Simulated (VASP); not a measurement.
A run of VASP 6.6.1 is set up as follows.

Contents of POSCAR:

```
Ga2SbP
1.0
    4.0855190719      0.0000000000      0.0000000000
   -2.0427595359      3.5381633039      0.0000000000
    0.0000000000      0.0000000000      6.7573349653
P Sb Ga
1 1 2
Direct
    0.6666666667      0.3333333333     -0.0007748172
    0.3333333333      0.6666666667      0.4973796795
    0.6666666667      0.3333333333      0.6488041183
    0.3333333333      0.6666666667      0.1045910194
```

The input INCAR.step1:

```
SYSTEM = Ga2SbP
PREC = Accurate
ENCUT = 550
ISMEAR = -1
SIGMA = 0.02
LREAL = .FALSE.
LASPH = .TRUE.
NELM = 120
NBANDS = 26
GGA = PE
ALGO = Normal
EDIFF = 1E-5
LWAVE = .TRUE.
LCHARG = .FALSE.
GGA_COMPAT = .FALSE.
```

Contents of INCAR.step2:

```
SYSTEM = Ga2SbP
PREC = Accurate
ENCUT = 550
EDIFF = 1E-6
ISMEAR = -1
SIGMA = 0.02
LREAL = .FALSE.
LASPH = .TRUE.
NELM = 120
ALGO = Normal
ISIF = 2
LWAVE = .FALSE.
LCHARG = .FALSE.
METAGGA = R2SCAN
LMIXTAU = .TRUE.
NBANDS = 26
ISTART = 1
GGA_COMPAT = .FALSE.
```

Contents of KPOINTS:

```
Automatic mesh
0
G
  12 12 4
  0 0 0
```

Potentials or basis: VASP PAW PBE potentials, release 64 (P, Sb, Ga_d).

Command:

```bash
$ cat potpaw_PBE.64/P/POTCAR potpaw_PBE.64/Sb/POTCAR potpaw_PBE.64/Ga_d/POTCAR > POTCAR
$ cp INCAR.step1 INCAR
$ mpirun -np 1 vasp_std > vasp.out
$ cp INCAR.step2 INCAR
$ mpirun -np 1 vasp_std > vasp.out
```

Problem. Predict the largest force.

Solution. 0.016 eV/Å.

Problem. What does it give for the pressure?

Solution. 0.0 GPa.

Problem. Predict the band gap on the k mesh.

Solution. Zero (filled and empty bands touch).

Forces on the atoms (eV/Å):
```
P    0.000  0.000 -0.006
Sb   0.000  0.000  0.012
Ga   0.000  0.000 -0.016
Ga   0.000  0.000  0.010
```

Caveat: semilocal functionals underestimate gaps, and a narrow one can read as zero; the PAW data sets were made with another functional, which shifts forces and pressure a little; spin-orbit coupling is left out, which moves the levels of the heavy elements.

Run time: the r2SCAN single point behind this (4 atoms in its input) took 12 min (wall time) on one MPI rank of Intel Xeon 8259CL. The host was shared, so the time is rough.
